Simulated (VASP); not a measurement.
# Si8O in VASP: a series of runs

Si8O is run at these levels: PBE+D3(BJ); tasks: single point.

Everything below comes from runs of VASP 6.6.1. Logs are shortened: lines on timing, memory, paths and dates and some standing lists are left out, and cuts for length are marked.

### 1 The cell of the first run

The cell holds a slab with vacuum, 9 atoms: a = 3.816 Å, b = 6.313 Å, c = 21.232 Å, α = 90.00°, β = 90.00°, γ = 90.00°.

### 2 Single point, PBE+D3(BJ), collinear spin, ferromagnetic start

INCAR

```
PREC = Accurate ; ENCUT = 520
EDIFF = 1E-7 ; ISMEAR = 0
SIGMA = 0.05 ; LREAL = F
LASPH = T ; NELM = 150
ALGO = Normal ; ISIF = 2
LWAVE = F ; LCHARG = F
ISPIN = 2 ; MAGMOM = 0 0 0 0 0 0 0 0 2
LORBIT = 11 ; LDIPOL = T
IDIPOL = 3 ; DIPOL = 0.5 0.5 0.317
GGA = PE ; IVDW = 12
NBANDS = 33
```

KPOINTS

```
Automatic mesh
0
Gamma
  7 4 1
```

POSCAR

```
Si8O
1.0
    3.8155170162      0.0000000000      0.0000000000
    0.0000000000      6.3129357571      0.0000000000
    0.0000000000      0.0000000000     21.2318711493
Si O
8 1
Direct
    0.0000000000      0.9369021391      0.1883960190
    0.0000000000      0.5630978609      0.1883960190
    0.5000000000      0.4369021391      0.2402729770
    0.5000000000      0.0630978609      0.2402729770
    0.5000000000      0.9332664458      0.3446595289
    0.5000000000      0.5667335542      0.3446595289
    0.0000000000      0.4266292824      0.3877129383
    0.0000000000      0.0733707176      0.3877129383
    0.0000000000      0.4266292824      0.5290099526
```

Potentials or basis: VASP PAW PBE potentials, release 64 (Si, O).

On the command line:

```sh
> cat potpaw_PBE.64/Si/POTCAR potpaw_PBE.64/O/POTCAR > POTCAR
> mpirun -np 1 vasp_std > vasp.out
```

OUTCAR:

```text
PREC = Accurate
   ENCUT = 520
   EDIFF = 1E-7
   ISMEAR = 0
   LREAL = F
   LASPH = T
   NELM = 150
   ISIF = 2
   ISPIN = 2
   LORBIT = 11
   GGA = PE
   IVDW = 12
 IVDW          = 12

 ion  position               nearest neighbor table
   1  0.000  0.937  0.188-   4 2.34   4 2.34   2 2.36
   2  0.000  0.563  0.188-   3 2.34   3 2.34   1 2.36
   3  0.500  0.437  0.240-   2 2.34   2 2.34   4 2.36   6 2.36
   4  0.500  0.063  0.240-   1 2.34   1 2.34   3 2.36   5 2.36
   5  0.500  0.933  0.345-   8 2.29   8 2.29   6 2.31   4 2.36
   6  0.500  0.567  0.345-   7 2.29   7 2.29   5 2.31   3 2.36
   7  0.000  0.427  0.388-   8 2.23   6 2.29   6 2.29
   8  0.000  0.073  0.388-   7 2.23   5 2.29   5 2.29
   9  0.000  0.427  0.529-

  LATTYP: Found a simple orthorhombic cell.
 ALAT       =     3.8155170162
 B/A-ratio  =     1.6545426820
 C/A-ratio  =     5.5646118361

  Lattice vectors:

 A1 = (   3.8155170162,   0.0000000000,   0.0000000000)
 A2 = (   0.0000000000,   6.3129357571,   0.0000000000)
 A3 = (   0.0000000000,   0.0000000000,  21.2318711493)

Analysis of symmetry for initial positions (statically):
=====================================================================
 Subroutine PRICEL returns:
 Original cell was already a primitive cell.

 Routine SETGRP: Setting up the symmetry group for a
 simple orthorhombic supercell.

 Subroutine GETGRP returns: Found  2 space group operations
 (whereof  2 operations were pure point group operations)
 out of a pool of  8 trial point group operations.

The static configuration has the point symmetry C_1h.

Analysis of symmetry for dynamics (positions and initial velocities):
=====================================================================
 Subroutine PRICEL returns:
 Original cell was already a primitive cell.

 Routine SETGRP: Setting up the symmetry group for a
 simple orthorhombic supercell.

 Subroutine GETGRP returns: Found  2 space group operations
 (whereof  2 operations were pure point group operations)
 out of a pool of  8 trial point group operations.

The dynamic configuration has the point symmetry C_1h.

Analysis of structural, dynamic, and magnetic symmetry:
=====================================================================
 Subroutine PRICEL returns:
 Original cell was already a primitive cell.

 Routine SETGRP: Setting up the symmetry group for a
 simple orthorhombic supercell.

 Subroutine GETGRP returns: Found  2 space group operations
 (whereof  2 operations were pure point group operations)
 out of a pool of  8 trial point group operations.

The overall configuration has the point symmetry C_1h.

 Subroutine INISYM returns: Found  2 space group operations
 (whereof  2 operations are pure point group operations),
 and found     1 'primitive' translations

----------------------------------------------------------------------------------------

                                     Primitive cell

  volume of cell :     511.4145

  direct lattice vectors                    reciprocal lattice vectors
     3.815517016  0.000000000  0.000000000     0.262087679  0.000000000  0.000000000
     0.000000000  6.312935757  0.000000000     0.000000000  0.158404907  0.000000000
     0.000000000  0.000000000 21.231871149     0.000000000  0.000000000  0.047099005

  length of vectors
     3.815517016  6.312935757 21.231871149     0.262087679  0.158404907  0.047099005

  position of ions in fractional coordinates (direct lattice)
     0.000000000  0.936902139  0.188396019
     0.000000000  0.563097861  0.188396019
     0.500000000  0.436902139  0.240272977
     0.500000000  0.063097861  0.240272977
     0.500000000  0.933266446  0.344659529
     0.500000000  0.566733554  0.344659529
     0.000000000  0.426629282  0.387712938
     0.000000000  0.073370718  0.387712938
     0.000000000  0.426629282  0.529009953

  ion indices of the primitive-cell ions
   primitive index   ion index
                 1           1
                 2           2
                 3           3
                 4           4
                 5           5
                 6           6
                 7           7
                 8           8
                 9           9

----------------------------------------------------------------------------------------

 KPOINTS: Automatic mesh

Automatic generation of k-mesh.
 Grid dimensions read from file:
 generate k-points for:    7    4    1

 Generating k-lattice:

  Cartesian coordinates                     Fractional coordinates (reciprocal lattice)
     0.037441097  0.000000000  0.000000000     0.142857143  0.000000000  0.000000000
     0.000000000  0.039601227  0.000000000     0.000000000  0.250000000  0.000000000
     0.000000000  0.000000000  0.047099005     0.000000000  0.000000000  1.000000000

  Length of vectors
     0.037441097  0.039601227  0.047099005

  Shift w.r.t. Gamma in fractional coordinates (k-lattice)
     0.000000000  0.000000000  0.000000000

 Subroutine IBZKPT returns following result:
 ===========================================

 Found     12 irreducible k-points:

 Following reciprocal coordinates:
            Coordinates               Weight
  0.000000  0.000000  0.000000      1.000000
  0.142857  0.000000  0.000000      2.000000
  0.285714  0.000000  0.000000      2.000000
  0.428571  0.000000  0.000000      2.000000
  0.000000  0.250000  0.000000      2.000000
  0.142857  0.250000  0.000000      4.000000
  0.285714  0.250000  0.000000      4.000000
  0.428571  0.250000  0.000000      4.000000
  0.000000  0.500000  0.000000      1.000000
  0.142857  0.500000  0.000000      2.000000
  0.285714  0.500000  0.000000      2.000000
  0.428571  0.500000  0.000000      2.000000
   k-points           NKPTS =     12   k-points in BZ     NKDIM =     12   number of bands    NBANDS=     33
   number of dos      NEDOS =    301   number of ions     NIONS =      9
   total plane-waves  NPLWV = 215040
   dimension x,y,z NGX =    28 NGY =   48 NGZ =  160
   dimension x,y,z NGXF=    56 NGYF=   96 NGZF=  320
   ions per type =               8   1
   NGX,Y,Z   is equivalent  to a cutoff of  12.20, 12.64, 12.53 a.u.
   NGXF,Y,Z  is equivalent  to a cutoff of  24.40, 25.28, 25.06 a.u.
 SYSTEM =  unknown system
   PREC   = accura    normal or accurate (medium, high low for compatibility)
[... 5 lines left out ...]
   LASPH  =      T    aspherical Exc in radial PAW
   ENCUT  =  520.0 eV  38.22 Ry    6.18 a.u.   7.09 11.74 39.48*2*pi/ulx,y,z
   NELM   =    150;   NELMIN=  2; NELMDL= -5     # of ELM steps
   EDIFF  = 0.1E-06   stopping-criterion for ELM
   LREAL  =      F    real-space projection
   EDIFFG = 0.1E-05   stopping-criterion for IOM
   NSW    =      0    number of steps for IOM
   IBRION =     -1    ionic relax: 0-MD 1-quasi-New 2-CG
   NFREE  =      0    steps in history (QN), initial steepest desc. (CG)
   ISIF   =      2    stress and relaxation
   ISYM   =      2    0-nonsym 1-usesym 2-fastsym
   POTIM  = 0.5000    time-step for ionic-motion
   TEBEG  =    0.0;   TEEND  =   0.0 temperature during run
   PSTRESS=    0.0 pullay stress
   NELECT =      38.0000    total number of electrons
   NUPDOWN=      -1.0000    fix difference up-down
   EMIN   =  10.00;   EMAX   =-10.00  energy-range for DOS
   EFERMI =   0.00;   METHOD = LEGACY
   ISMEAR =     0;   SIGMA  =   0.05  broadening in eV -4-tet -1-fermi 0-gaus
   EFERMI_NEDOS =   21; number of points for ismear=-14 and -15
   IALGO  =     38    algorithm
   IMIX   =      4    mixing-type and parameters
     AMIX     =   0.40;   BMIX     =  1.00
     AMIX_MAG =   1.60;   BMIX_MAG =  1.00
  volume/ion in A,a.u.               =      56.82       383.47
  Fermi-wavevector in a.u.,A,eV,Ry     =   0.688248  1.300600  6.444882  0.473685
  Thomas-Fermi vector in A             =   1.768994
   LORBIT       =     11    0 simple, 1 ext, 2 COOP (PROOUT), +10 PAW based schemes
   GGA     = PE    functional components
   LHFCALC =     F    Hartree Fock is set to
   AEXX    =    0.0000 exact exchange contribution
   IVDW    =    12    specifies the selected vdW correction
   LEPSILON=     F    determine dielectric tensor
   LRPA    =     F    only Hartree local field effects (RPA)
 spin polarized calculation
 Gauss-broadening in eV      SIGMA  =   0.05
  energy-cutoff  :      520.00
  volume of cell :      511.41
 maximum number of plane-waves:     13806
   NGX = 15   NGY = 23   NGZ = 79

 dipolmoment           0.000000      0.000000     -0.030920 electrons x Angstroem

 number of electron      38.0000000 magnetization       1.5149025

 dipolmoment           0.000000      0.000000      0.312725 electrons x Angstroem

 Free energy of the ion-electron system (eV)
  ---------------------------------------------------
  ext. energy  EPLUGINS =         0.00000000
  ---------------------------------------------------
  free energy    TOTEN  =       -41.88493846 eV

  energy without entropy =      -41.87997424  energy(sigma->0) =      -41.88245635

 E-fermi :  -2.0212     XC(G=0):  -3.9755

 val. band max:       -2.0744569604   @ k =   0.4286   0.0000   0.0000
 cond. band min:      -2.0189505401   @ k =   0.2857   0.5000   0.0000
 fundamental gap:      0.0555064203
 Fermi energy:        -2.0212177134

 spin component 1

 k-point     1 :       0.0000    0.0000    0.0000
  band No.  band energies     occupation
      1     -19.5471      1.00000
      2     -13.7214      1.00000
      3     -12.3948      1.00000
      4     -11.3544      1.00000
      5      -9.9500      1.00000
      6      -9.2982      1.00000
[... 397 lines left out ...]
     30       2.8219      0.00000
     31       3.0803      0.00000
 Fermi energy:        -2.0212177134

 spin component 2

 k-point     1 :       0.0000    0.0000    0.0000
  band No.  band energies     occupation
      1     -16.7445      1.00000
      2     -13.7298      1.00000
      3     -12.4077      1.00000
      4     -11.3642      1.00000
      5      -9.9619      1.00000
      6      -9.3117      1.00000
[... 397 lines left out ...]
     30       2.8199      0.00000
     31       3.0760      0.00000
 [bands above 31 left out]

------------------------ aborting loop because EDIFF is reached ----------------------------------------

 vacuum level on the upper side and lower side of the slab       (xc-potential included)         1.117        -1.167

 Edisp (eV)   -2.14758

 E8    (eV) :    -0.9244

  FORCE on cell =-STRESS in cart. coord.  units (eV):
  Direction    XX          YY          ZZ          XY          YZ          ZX
  --------------------------------------------------------------------------------------
  -------------------------------------------------------------------------------------
  Total       1.51779    -0.82016    -4.53194     0.00000    -0.11767     0.00000
  in kB       4.75499    -2.56943   -14.19781     0.00000    -0.36863     0.00000
  external pressure =       -4.00 kB  Pullay stress =        0.00 kB

 VOLUME and BASIS-vectors are now :
 -----------------------------------------------------------------------------
  energy-cutoff  :      520.00
  volume of cell :      511.41
      direct lattice vectors                 reciprocal lattice vectors
     3.815517016  0.000000000  0.000000000     0.262087679  0.000000000  0.000000000
     0.000000000  6.312935757  0.000000000     0.000000000  0.158404907  0.000000000
     0.000000000  0.000000000 21.231871149     0.000000000  0.000000000  0.047099005

 POSITION                                       TOTAL-FORCE (eV/Angst)
 -----------------------------------------------------------------------------------
      0.00000      5.91460      4.00000         0.000000     -0.749443      0.618281
      0.00000      3.55480      4.00000         0.000000      0.734475      0.568815
      1.90776      2.75814      5.10144         0.000000     -0.026505     -0.573570
      1.90776      0.39833      5.10144         0.000000      0.021246     -0.630666
      1.90776      5.89165      7.31777         0.000000      0.040614      0.060149
      1.90776      3.57775      7.31777         0.000000      0.090326      0.056899
      0.00000      2.69328      8.23187         0.000000      0.086892      0.838910
      0.00000      0.46318      8.23187         0.000000     -0.171069      0.105481
      0.00000      2.69328     11.23187         0.000000     -0.026536     -1.044299
 -----------------------------------------------------------------------------------
    total drift:                               -0.000000      0.000033      0.000206

  FREE ENERGIE OF THE ION-ELECTRON SYSTEM (eV)
  ---------------------------------------------------
  free  energy   TOTEN  =       -44.0325135844 eV

  energy  without entropy=      -44.0275493653  energy(sigma->0) =      -44.03003147

 vacuum level on the upper side and lower side of the slab         5.025         2.678

 total charge

# of ion       s       p       d       tot
------------------------------------------
    1        0.791   0.850   0.000   1.641
    2        0.790   0.853   0.000   1.642
    3        0.760   0.908   0.000   1.668
    4        0.763   0.905   0.000   1.668
    5        0.758   0.944   0.000   1.702
    6        0.758   0.948   0.000   1.706
    7        0.782   0.881   0.000   1.663
    8        0.786   0.904   0.000   1.690
    9        1.617   2.977   0.000   4.594
--------------------------------------------------
tot          7.805  10.168   0.000  17.974

 magnetization (x)

# of ion       s       p       d       tot
------------------------------------------
    1       -0.004  -0.017   0.000  -0.021
    2       -0.002  -0.007   0.000  -0.009
    3        0.000  -0.005   0.000  -0.005
    4        0.001  -0.001   0.000  -0.001
    5       -0.001  -0.003   0.000  -0.004
    6       -0.000  -0.003   0.000  -0.003
    7       -0.001  -0.020   0.000  -0.021
    8        0.002   0.009   0.000   0.011
    9        0.014   1.298   0.000   1.311
--------------------------------------------------
tot          0.008   1.252   0.000   1.260
```

Wall time 13 min (1 thread of Intel Xeon 6975P-C (Granite Rapids), shared host); peak memory 0.84 GiB.

Results:

```yaml
Free_energy: -44.0325 eV
Largest_force: 1.045 eV/Å
Net_moment: 1.51 μB per cell
Site_moments: Si -0.02, -0.01, -0.00, +0.01 (each value once); O +1.31 μB
Valence_electrons_inside_the_program's_atomic_spheres: Si 1.64, 1.67, 1.70, 1.71, 1.66, 1.69 (each value once); O 4.59
Dispersion_energy_per_atom: -0.239 eV
```

Forces in eV/Å, atoms in the order of the input:
```
Si   0.000 -0.749  0.618
Si   0.000  0.734  0.569
Si   0.000 -0.027 -0.574
Si   0.000  0.021 -0.631
Si   0.000  0.041  0.060
Si   0.000  0.090  0.057
Si   0.000  0.087  0.839
Si   0.000 -0.171  0.105
O    0.000 -0.027 -1.044
```

Levels at points of the mesh, in eV from the Fermi level:
Spin up:
```csv
k point,band 18,band 19,band 20,band 21,band 22,band 23
"(0.00, 0.00, 0.00)",-0.82,-0.14,0.18,0.41,1.24,1.70
"(0.00, 0.50, 0.00)",-1.07,-1.00,-0.83,0.81,1.20,1.89
```
Spin down:
| k point | band 16 | band 17 | band 18 | band 19 | band 20 | band 21 |
| --- | --- | --- | --- | --- | --- | --- |
| (0.00, 0.00, 0.00) | -0.58 | -0.15 | 0.10 | 0.18 | 0.44 | 0.58 |
| (0.00, 0.50, 0.00) | -1.08 | -1.05 | -0.42 | 0.17 | 0.44 | 0.88 |

### 3 Single point, PBE+D3(BJ), collinear spin, ferromagnetic start

INCAR: that of step 2 with these lines changed.

```diff
@@ -1,3 +1,3 @@
 PREC = Accurate ; ENCUT = 520
-EDIFF = 1E-7 ; ISMEAR = 0
+EDIFF = 1E-6 ; ISMEAR = 0
 SIGMA = 0.05 ; LREAL = F
```

KPOINTS

```
regular mesh
0
Gamma
  7 4 1
```

POSCAR: that of step 2 with these lines changed.

```diff
@@ -16,2 +16,2 @@
     0.0000000000      0.0733707176      0.3877129383
-    0.0000000000      0.4266292824      0.5290099526
+    0.0000000000      1.0932959490      0.5290099526
```

Potentials or basis: VASP PAW PBE potentials, release 64 (Si, O).

On the command line:

```sh
> cat potpaw_PBE.64/Si/POTCAR potpaw_PBE.64/O/POTCAR > POTCAR
> mpirun -np 1 vasp_std > vasp.out
```

Wall time 11 min (1 thread of Intel Xeon 6975P-C (Granite Rapids), shared host); peak memory 0.81 GiB.

The run converged. Its results:

| Property | Result |
| --- | --- |
| Free energy | -44.0400 eV |
| Largest force | 1.060 eV/Å |
| Net moment | 1.49 μB per cell |
| Site moments | Si -0.02, -0.01, -0.00 (each value once); O +1.31 μB |
| Valence electrons inside the program's atomic spheres | Si 1.64, 1.67, 1.71, 1.70, 1.69, 1.66 (each value once); O 4.60 |
| Dispersion energy per atom | -0.239 eV |

Forces in eV/Å, atoms in the order of the input:
```
Si   0.000 -0.701  0.555
Si   0.000  0.718  0.609
Si   0.000 -0.030 -0.638
Si   0.000  0.039 -0.573
Si   0.000 -0.103  0.052
Si   0.000 -0.049  0.049
Si   0.000  0.302  0.045
Si   0.000 -0.099  0.957
O    0.000 -0.077 -1.057
```

Levels at points of the mesh, in eV from the Fermi level:
Spin up:
| k point | band 18 | band 19 | band 20 | band 21 | band 22 | band 23 |
| --- | --- | --- | --- | --- | --- | --- |
| (0.00, 0.00, 0.00) | -0.79 | -0.13 | 0.21 | 0.41 | 1.26 | 1.72 |
| (0.00, 0.50, 0.00) | -1.05 | -0.99 | -0.79 | 0.82 | 1.21 | 1.91 |
Spin down:
| k point | band 15 | band 16 | band 17 | band 18 | band 19 | band 20 | band 21 | band 22 |
| --- | --- | --- | --- | --- | --- | --- | --- | --- |
| (0.00, 0.00, 0.00) | -1.03 | -0.46 | -0.14 | 0.15 | 0.25 | 0.46 | 0.67 | 1.27 |
| (0.00, 0.50, 0.00) | -1.12 | -1.06 | -1.03 | -0.24 | 0.25 | 0.45 | 0.96 | 1.24 |

### 4 Single point, PBE+D3(BJ), collinear spin, ferromagnetic start

INCAR

```
SYSTEM = Si8O
PREC     = Accurate       ! precision mode
ENCUT    = 520            ! plane-wave cutoff, eV
EDIFF    = 1E-6           ! SCF threshold, eV
ISMEAR   = 0              ! smearing method
SIGMA    = 0.05           ! smearing width, eV
LREAL    = .False.        ! projectors in reciprocal space
LASPH    = .True.         ! aspherical terms in the spheres
NELM     = 150            ! most SCF steps
ALGO     = Normal         ! electronic algorithm
ISIF     = 2              ! what is computed and relaxed
LWAVE    = .False.        ! write WAVECAR
LCHARG   = .False.        ! write CHGCAR
ISPIN    = 2              ! spin polarisation
MAGMOM   = 0 0 0 0 0 0 0 0 2 ! initial moments
LORBIT   = 11             ! projections on sites
LDIPOL   = .True.       
IDIPOL   = 3            
DIPOL    = 0.5 0.5 0.317
GGA      = PE             ! functional
IVDW     = 12             ! dispersion correction
NBANDS   = 33             ! bands
```

KPOINTS

```
Automatic mesh
0
Gamma
  7 4 1
  0 0 0
```

POSCAR: that of step 3 with these lines changed.

```diff
@@ -16,2 +16,2 @@
     0.0000000000      0.0733707176      0.3877129383
-    0.0000000000      1.0932959490      0.5290099526
+    0.0000000000      0.5932959490      0.5290099526
```

On the command line:

```sh
> cat potpaw_PBE.64/Si/POTCAR potpaw_PBE.64/O/POTCAR > POTCAR
> mpirun -np 1 vasp_std > vasp.out
```

Wall time 13 min (1 thread of Intel Xeon 6975P-C (Granite Rapids), shared host); peak memory 0.85 GiB.

Results (log left out):

- Free energy: -43.8997 eV
- Largest force: 1.012 eV/Å
- Net moment: 1.68 μB per cell
- Site moments: Si -0.04, +0.03, -0.00, +0.00, -0.01, -0.03 (each value once); O +1.34 μB
- Valence electrons inside the program's atomic spheres: Si 1.64, 1.67, 1.70, 1.69 (each value once); O 4.59
- Dispersion energy per atom: -0.238 eV

Forces on the atoms (eV/Å):
```
Si   0.000 -0.802  0.618
Si   0.000  0.793  0.593
Si   0.000 -0.013 -0.588
Si   0.000  0.013 -0.636
Si   0.000  0.035  0.086
Si   0.000  0.043  0.055
Si   0.000  0.238  0.511
Si   0.000 -0.137  0.059
O    0.000 -0.171 -0.697
```

Levels at points of the mesh, in eV from the Fermi level:
Spin up:
```csv
k point,band 17,band 18,band 19,band 20,band 21,band 22,band 23,band 24
"(0.00, 0.00, 0.00)",-1.06,-0.86,-0.13,0.12,0.39,1.26,1.70,2.24
"(0.00, 0.50, 0.00)",-1.11,-1.05,-1.05,-0.90,0.77,1.20,1.91,2.05
```
Spin down:
| k point | band 16 | band 17 | band 18 | band 19 | band 20 | band 21 |
| --- | --- | --- | --- | --- | --- | --- |
| (0.00, 0.00, 0.00) | -0.56 | -0.13 | -0.03 | 0.29 | 0.48 | 0.50 |
| (0.00, 0.50, 0.00) | -1.06 | -1.06 | -0.47 | 0.18 | 0.48 | 0.80 |

[end of part 1 of 2]
